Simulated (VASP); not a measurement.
# SiSeS in VASP: notebook

The runs below take SiSeS through relaxation of cell and atoms, single point, with LDA, HSE06.

Program: VASP 6.6.1. These are calculated values, not measurements. Logs are shortened: lines on timing, memory, paths and dates and some standing lists are left out, and cuts for length are marked.

### 1 The cell of the first run

The cell holds a slab with vacuum, 3 atoms: a = 3.406 Å, b = 3.406 Å, c = 29.172 Å, α = 90.00°, β = 90.00°, γ = 120.00°.

### 2 Relaxation of cell and atoms, LDA

Input file INCAR:

```
SYSTEM = SiSeS
ALGO = Normal ; DIPOL = 0.5 0.5 0.309
EDIFF = 1E-6 ; EDIFFG = -0.005
ENCUT = 600 ; IBRION = 2
IDIPOL = 3 ; ISIF = 3
ISMEAR = -1 ; LASPH = .TRUE.
LCHARG = .FALSE. ; LDIPOL = .TRUE.
LREAL = .FALSE. ; LWAVE = .FALSE.
NELM = 100 ; NSW = 80
PREC = Accurate ; SIGMA = 0.02
```

Input file KPOINTS:

```
k-points
0
G
  12 12 1
  0 0 0
```

Input file POSCAR:

```
SiSeS
1.0
    3.4059254448      0.0000000000      0.0000000000
   -1.7029627224      2.9496179586      0.0000000000
    0.0000000000      0.0000000000     29.1716634352
Si S Se
1 1 1
Direct
    0.0000000000      0.0000000000      0.3102619601
    0.3333333333      0.6666666667      0.3549364693
    0.6666666667      0.3333333333      0.2603572921
```

Potentials or basis: VASP PAW LDA potentials, release 64 (Si, S, Se).

The run is started by

```
$ cat potpaw_LDA.64/Si/POTCAR potpaw_LDA.64/S/POTCAR potpaw_LDA.64/Se/POTCAR > POTCAR
$ mpirun -np 1 vasp_std > vasp.out
```

OUTCAR:

```text
SYSTEM = SiSeS
   EDIFF = 1E-6
   EDIFFG = -0.005
   ENCUT = 600
   IBRION = 2
   ISIF = 3
   ISMEAR = -1
   LASPH = .TRUE.
   LREAL = .FALSE.
   NELM = 100
   NSW = 80
   PREC = Accurate

 ion  position               nearest neighbor table
   1  0.000  0.000  0.310-   2 2.36   2 2.36   2 2.36   3 2.45   3 2.45   3 2.45
   2  0.333  0.667  0.355-   1 2.36   1 2.36   1 2.36
   3  0.667  0.333  0.260-   1 2.45   1 2.45   1 2.45

  LATTYP: Found a hexagonal cell.
 ALAT       =     3.4059254448
 C/A-ratio  =     8.5649741628

  Lattice vectors:

 A1 = (   3.4059254448,   0.0000000000,   0.0000000000)
 A2 = (  -1.7029627224,   2.9496179586,   0.0000000000)
 A3 = (   0.0000000000,   0.0000000000,  29.1716634352)

Analysis of symmetry for initial positions (statically):
=====================================================================
 Subroutine PRICEL returns:
 Original cell was already a primitive cell.

 Routine SETGRP: Setting up the symmetry group for a
 hexagonal supercell.

 Subroutine GETGRP returns: Found  6 space group operations
 (whereof  6 operations were pure point group operations)
 out of a pool of 24 trial point group operations.

The static configuration has the point symmetry C_3v.

Analysis of symmetry for dynamics (positions and initial velocities):
=====================================================================
 Subroutine PRICEL returns:
 Original cell was already a primitive cell.

 Routine SETGRP: Setting up the symmetry group for a
 hexagonal supercell.

 Subroutine GETGRP returns: Found  6 space group operations
 (whereof  6 operations were pure point group operations)
 out of a pool of 24 trial point group operations.

The dynamic configuration has the point symmetry C_3v.

 Subroutine INISYM returns: Found  6 space group operations
 (whereof  6 operations are pure point group operations),
 and found     1 'primitive' translations

----------------------------------------------------------------------------------------

                                     Primitive cell

  volume of cell :     293.0637

  direct lattice vectors                    reciprocal lattice vectors
     3.405925445  0.000000000  0.000000000     0.293605957  0.169513478  0.000000000
    -1.702962722  2.949617959  0.000000000     0.000000000  0.339026957  0.000000000
     0.000000000  0.000000000 29.171663435     0.000000000  0.000000000  0.034279842

  length of vectors
     3.405925445  3.405925445 29.171663435     0.339026957  0.339026957  0.034279842

  position of ions in fractional coordinates (direct lattice)
     0.000000000  0.000000000  0.310261960
     0.333333333  0.666666667  0.354936469
     0.666666667  0.333333333  0.260357292

  ion indices of the primitive-cell ions
   primitive index   ion index
                 1           1
                 2           2
                 3           3

----------------------------------------------------------------------------------------

 KPOINTS: k-points

Automatic generation of k-mesh.
 Grid dimensions read from file:
 generate k-points for:   12   12    1

 Generating k-lattice:

  Cartesian coordinates                     Fractional coordinates (reciprocal lattice)
     0.024467163  0.014126123  0.000000000     0.083333333  0.000000000  0.000000000
     0.000000000  0.028252246  0.000000000     0.000000000  0.083333333  0.000000000
     0.000000000  0.000000000  0.034279842     0.000000000  0.000000000  1.000000000

  Length of vectors
     0.028252246  0.028252246  0.034279842

  Shift w.r.t. Gamma in fractional coordinates (k-lattice)
     0.000000000  0.000000000  0.000000000

 Subroutine IBZKPT returns following result:
 ===========================================

 Found     19 irreducible k-points:

 Following reciprocal coordinates:
            Coordinates               Weight
  0.000000  0.000000  0.000000      1.000000
  0.083333  0.000000  0.000000      6.000000
  0.166667  0.000000  0.000000      6.000000
  0.250000  0.000000  0.000000      6.000000
  0.333333  0.000000  0.000000      6.000000
  0.416667  0.000000  0.000000      6.000000
[... 11 lines left out ...]
  0.333333  0.250000  0.000000     12.000000
  0.333333  0.333333  0.000000      2.000000
   k-points           NKPTS =     19   k-points in BZ     NKDIM =     19   number of bands    NBANDS=     12
   number of dos      NEDOS =    301   number of ions     NIONS =      3
   total plane-waves  NPLWV = 188160
   dimension x,y,z NGX =    28 NGY =   28 NGZ =  240
   dimension x,y,z NGXF=    56 NGYF=   56 NGZF=  480
   ions per type =               1   1   1
   NGX,Y,Z   is equivalent  to a cutoff of  13.67, 13.67, 13.68 a.u.
   NGXF,Y,Z  is equivalent  to a cutoff of  27.33, 27.33, 27.35 a.u.
 SYSTEM =  SiSeS
   PREC   = accura    normal or accurate (medium, high low for compatibility)
   ISTART =      0    job   : 0-new  1-cont  2-samecut
   ICHARG =      2    charge: 1-file 2-atom 10-const
   ISPIN  =      1    spin polarized calculation?
   LNONCOLLINEAR =      F non collinear calculations
   LSORBIT =      F    spin-orbit coupling
   LASPH  =      T    aspherical Exc in radial PAW
   ENCUT  =  600.0 eV  44.10 Ry    6.64 a.u.   6.80  6.80 58.26*2*pi/ulx,y,z
   NELM   =    100;   NELMIN=  2; NELMDL= -5     # of ELM steps
   EDIFF  = 0.1E-05   stopping-criterion for ELM
   LREAL  =      F    real-space projection
   EDIFFG = -.5E-02   stopping-criterion for IOM
   NSW    =     80    number of steps for IOM
   IBRION =      2    ionic relax: 0-MD 1-quasi-New 2-CG
   NFREE  =      1    steps in history (QN), initial steepest desc. (CG)
   ISIF   =      3    stress and relaxation
   ISYM   =      2    0-nonsym 1-usesym 2-fastsym
   POTIM  = 0.5000    time-step for ionic-motion
   TEBEG  =    0.0;   TEEND  =   0.0 temperature during run
   PSTRESS=    0.0 pullay stress
   NELECT =      16.0000    total number of electrons
   NUPDOWN=      -1.0000    fix difference up-down
   EMIN   =  10.00;   EMAX   =-10.00  energy-range for DOS
   EFERMI =   0.00;   METHOD = LEGACY
   ISMEAR =    -1;   SIGMA  =   0.02  broadening in eV -4-tet -1-fermi 0-gaus
   EFERMI_NEDOS =   21; number of points for ismear=-14 and -15
   IALGO  =     38    algorithm
   IMIX   =      4    mixing-type and parameters
     AMIX     =   0.40;   BMIX     =  1.00
     AMIX_MAG =   1.60;   BMIX_MAG =  1.00
  volume/ion in A,a.u.               =      97.69       659.23
  Fermi-wavevector in a.u.,A,eV,Ry     =   0.621051  1.173617  5.247831  0.385705
  Thomas-Fermi vector in A             =   1.680419
   LORBIT       =      0    0 simple, 1 ext, 2 COOP (PROOUT), +10 PAW based schemes
   GGA     = CA    functional components
   LHFCALC =     F    Hartree Fock is set to
   AEXX    =    0.0000 exact exchange contribution
   IVDW    =     0    specifies the selected vdW correction
   LEPSILON=     F    determine dielectric tensor
   LRPA    =     F    only Hartree local field effects (RPA)
 conjugate gradient relaxation of ions
 non-spin polarized calculation
  energy-cutoff  :      600.00
  volume of cell :      293.06
 maximum number of plane-waves:      9822
 NGX is ok and might be reduce to    28
   NGX = 13   NGY = 13   NGZ =117

--------------------------------------- Ionic step        1  -------------------------------------------

 number of electron      16.0000001 magnetization

 dipolmoment           0.000000      0.000000      0.015469 electrons x Angstroem

 Free energy of the ion-electron system (eV)
  ---------------------------------------------------
  ext. energy  EPLUGINS =         0.00000000
  ---------------------------------------------------
  free energy    TOTEN  =       -16.10601475 eV

  energy without entropy =      -16.10601473  energy(sigma->0) =      -16.10601474

------------------------ aborting loop because EDIFF is reached ----------------------------------------

  FORCE on cell =-STRESS in cart. coord.  units (eV):
  Direction    XX          YY          ZZ          XY          YZ          ZX
  --------------------------------------------------------------------------------------
  -------------------------------------------------------------------------------------
  Total       -1.7160037     -1.7160037     -0.9531504     -0.0000000     -0.0000000      0.0000000
  in kB       -9.3813794     -9.3813794     -5.2108659     -0.0000000     -0.0000000      0.0000000
  external PRESSURE =      -7.9912082 kB  Pullay stress =       0.0000000 kB
[... 26 lines left out ...]
 number of electron      15.9999999 magnetization

------------------------ aborting loop because EDIFF is reached ----------------------------------------

 vacuum level on the upper side and lower side of the slab       (xc-potential included)        -0.070        -0.321

  FORCE on cell =-STRESS in cart. coord.  units (eV):
  Direction    XX          YY          ZZ          XY          YZ          ZX
  --------------------------------------------------------------------------------------
  -------------------------------------------------------------------------------------
  Total        1.2783701      1.2783701      1.4821278     -0.0000000      0.0000000      0.0000000
  in kB        7.5061765      7.5061765      8.7025760     -0.0000000      0.0000000      0.0000000
  external PRESSURE =       7.9049764 kB  Pullay stress =       0.0000000 kB
[... 24 lines left out ...]
--------------------------------------- Ionic step        3  -------------------------------------------

 number of electron      15.9999999 magnetization

 dipolmoment           0.000000     -0.000000      0.014356 electrons x Angstroem

------------------------ aborting loop because EDIFF is reached ----------------------------------------

  FORCE on cell =-STRESS in cart. coord.  units (eV):
  Direction    XX          YY          ZZ          XY          YZ          ZX
  --------------------------------------------------------------------------------------
  -------------------------------------------------------------------------------------
  Total       -0.1649870     -0.1649870      0.3104870     -0.0000000     -0.0000000      0.0000000
  in kB       -0.9376795     -0.9376795      1.7646081     -0.0000000     -0.0000000      0.0000000
  external PRESSURE =      -0.0369170 kB  Pullay stress =       0.0000000 kB
[... 209 lines left out ...]
--------------------------------------- Ionic step        9  -------------------------------------------

 number of electron      15.9999999 magnetization

 dipolmoment          -0.000000     -0.000000      0.013980 electrons x Angstroem

 Free energy of the ion-electron system (eV)
  ---------------------------------------------------
  ext. energy  EPLUGINS =         0.00000000
  ---------------------------------------------------
  free energy    TOTEN  =       -16.14166002 eV

  energy without entropy =      -16.14165996  energy(sigma->0) =      -16.14165999

 E-fermi :  -3.3413     XC(G=0):  -2.4125

 val. band max:       -3.6150601293   @ k =   0.0833   0.0000   0.0000
 cond. band min:      -3.0827336205   @ k =   0.5000   0.0000   0.0000
 fundamental gap:      0.5323265088
 Fermi energy:        -3.3412936011

 k-point     1 :       0.0000    0.0000    0.0000
  band No.  band energies     occupation
      1     -19.3097      2.00000
      2     -16.9166      2.00000
      3      -9.7656      2.00000
      4      -5.3694      2.00000
      5      -4.8957      2.00000
      6      -4.8957      2.00000
      7      -3.6547      2.00000
      8      -3.6547      2.00000
      9      -0.8264      0.00000
     10       0.3257      0.00000
     11       0.9299      0.00000
     12       0.9299      0.00000
[... 258 lines left out ...]
      1     -16.0242      2.00000
      2     -15.9227      2.00000
      3     -12.2296      2.00000
      4      -9.1023      2.00000
      5      -8.7532      2.00000
      6      -8.4576      2.00000
      7      -5.2554      2.00000
      8      -5.0221      2.00000
      9      -1.3699      0.00000
     10       1.9955      0.00000
     11       2.1549      0.00000
     12       3.2587      0.00000

------------------------ aborting loop because EDIFF is reached ----------------------------------------

 vacuum level on the upper side and lower side of the slab       (xc-potential included)         0.120        -0.137

  FORCE on cell =-STRESS in cart. coord.  units (eV):
  Direction    XX          YY          ZZ          XY          YZ          ZX
  --------------------------------------------------------------------------------------
  -------------------------------------------------------------------------------------
  Total        0.0016192      0.0016192      0.0068969     -0.0000000      0.0000000      0.0000000
  in kB        0.0092227      0.0092227      0.0392841     -0.0000000      0.0000000      0.0000000
  external PRESSURE =       0.0192431 kB  Pullay stress =       0.0000000 kB
[... 18 lines left out ...]
  FREE ENERGIE OF THE ION-ELECTRON SYSTEM (eV)
  ---------------------------------------------------
  free  energy   TOTEN  =       -16.1416600220 eV

  energy  without entropy=      -16.1416599637  energy(sigma->0) =      -16.14165999

 reached required accuracy - stopping structural energy minimisation

 vacuum level on the upper side and lower side of the slab         2.408         2.147
```

Run time: 4.1 min. Hardware: 1 thread of Intel Xeon 6975P-C (Granite Rapids), shared host; peak memory 0.41 GiB.

Results:

```yaml
Free_energy: -16.1417 eV
Relaxed_cell: a = 3.344 Å, b = 3.344 Å, c = 29.038 Å, α = 90.00°, β = 90.00°, γ = 120.00°
Space_group_after_relaxing_to_0.1_Å: P3m1 (No. 156)
Energy_gained_by_relaxing: 11.9 meV/atom
Ionic_steps: 9
Largest_force_after_relaxing: 0.004 eV/Å
Band_gap_on_the_k_mesh: 0.53 eV (least direct gap 1.36 eV)
```

Forces on the atoms (eV/Å):
```
Si   0.000  0.000  0.000
S    0.000  0.000  0.003
Se   0.000  0.000 -0.004
```

Step by step:
```
step  energy change (eV)  largest force (eV/Å)  pressure (GPa)  volume (Å³)
   1              0.0000                0.3514           -0.80       293.06
   2             -0.0088                0.6070            0.79       272.87
   3             -0.0340                0.1392            0.00       281.91
   4             -0.0356                0.0308            0.00       281.32
   5             -0.0356                0.0262           -0.01       281.35
   6             -0.0356                0.0247           -0.01       281.37
   7             -0.0356                0.0104            0.00       281.25
   8             -0.0356                0.0054            0.00       281.27
   9             -0.0356                0.0038            0.00       281.28
```

Final structure:
```xyz
3
Lattice="3.3444 0.0000 0.0000 -1.6722 2.8964 0.0000 0.0000 0.0000 29.0385" Properties=species:S:1:pos:R:3 pbc="T T T"
Si    0.0000    0.0000    9.0104
S     0.0000    1.9309   10.3019
Se    1.6722    0.9655    7.5644
```

Levels at points of the mesh, in eV from the valence-band top:
```tsv
k point	band 5	band 6	band 7	band 8	band 9	band 10	band 11	band 12
(0.00, 0.00, 0.00)	-1.28	-1.28	-0.04	-0.04	2.79	3.94	4.54	4.54
(0.50, 0.00, 0.00)	-3.41	-3.11	-1.50	-0.82	0.53	4.21	4.77	5.65
```

Caveat: semilocal functionals underestimate gaps, and a narrow one can read as zero.

[end of part 1 of 2]
